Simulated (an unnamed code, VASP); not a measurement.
**One calculation of FeSi53, two programs**

```
Fe Si
1.0
     0.00000    8.14068    8.14068
     8.14068    0.00000    8.14068
     8.14068    8.14068    0.00000
Fe Si
1 53
Direct
  0.25030 0.24995 0.24992
  0.25126 0.25085 0.58095
  0.25122 0.25088 0.91701
  0.25125 0.58099 0.25082
  0.25027 0.58327 0.58324
  0.25124 0.58101 0.91695
  0.25122 0.91703 0.25085
  0.25123 0.91699 0.58096
  0.25048 0.91656 0.91650
  0.58136 0.25088 0.25086
  0.58364 0.24993 0.58326
  0.58132 0.25090 0.91701
  0.58363 0.58328 0.24989
  0.58364 0.58328 0.58322
  0.58364 0.58327 0.91656
  0.58132 0.91705 0.25083
  0.58365 0.91660 0.58322
  0.58363 0.91661 0.91657
  0.91736 0.25088 0.25084
  0.91741 0.25086 0.58094
  0.91691 0.25010 0.91649
  0.91741 0.58098 0.25081
  0.91698 0.58326 0.58321
  0.91696 0.58327 0.91657
  0.91691 0.91655 0.25004
  0.91695 0.91660 0.58323
  0.91690 0.91656 0.91651
  0.17050 0.17018 0.17016
  0.17056 0.17012 0.48924
  0.16710 0.16674 0.83310
  0.17056 0.48928 0.17009
  0.16669 0.50020 0.50017
  0.16667 0.50023 0.83295
  0.16710 0.83317 0.16668
  0.16666 0.83298 0.50019
  0.16708 0.83315 0.83312
  0.48962 0.17019 0.17016
  0.50060 0.16631 0.50020
  0.50057 0.16633 0.83298
  0.50059 0.50023 0.16628
  0.50028 0.49994 0.49990
  0.50058 0.50024 0.83292
  0.50057 0.83300 0.16629
  0.50058 0.83298 0.50018
  0.50058 0.83319 0.83313
  0.83351 0.16674 0.16668
  0.83335 0.16632 0.50019
  0.83348 0.16675 0.83309
  0.83335 0.50022 0.16628
  0.83336 0.50021 0.50016
  0.83355 0.50020 0.83313
  0.83348 0.83314 0.16670
  0.83355 0.83318 0.50014
  0.83354 0.83318 0.83315
```

Alike in both runs: functional PBE; k mesh 1 × 1 × 1; occupations gaussian, width 0.05 eV; collinear spin.

The unnamed code relaxed the structure, and its values are those at the end. VASP's run is a single point on that final structure, the one shown.

|  | VASP | unnamed code |
| --- | --- | --- |
| version | VASP 6.6.1 | unnamed code |
| potentials or method | VASP PAW PBE potentials, release 64 (Fe, Si) | scalar-relativistic, plane waves, PAW |
| plane-wave cutoff (eV) | 520 | 420 |
| valence electrons in the cell | 220 | 228 |

|  | VASP | unnamed code | unnamed code less VASP |
| --- | --- | --- | --- |
| rms of the force components (eV/Å) | 0.004 | 0.001 | -0.0033 |
| net moment per atom (μB) | 0.00 | 0.00 | 0.000 |

VASP's potentials hold 220 valence electrons a cell and the unnamed code's 228, so a difference there can come from the potentials and not from the codes. The unnamed code's warnings: seeded moment not kept.

Run times:

|  | unnamed code | VASP |
| --- | --- | --- |
| wall time | 14 s | not given |
| run on | 4 threads | 1 core |
| processor | AMD EPYC 9R45 (Zen 5) | Intel Xeon 6975P-C (Granite Rapids) |
| launch command | `dft run input.yaml --threads 4 --pin off --max-ram 10240MiB --backend cpu --events-out ev --progress --plain --runs-dir out` | `mpirun -np 1 vasp_gam > vasp.out` |

Each time is that of a single run on a shared host, so it is rough. The unnamed code's time covers its whole relaxation, of 4 steps. The unnamed code was a development build.
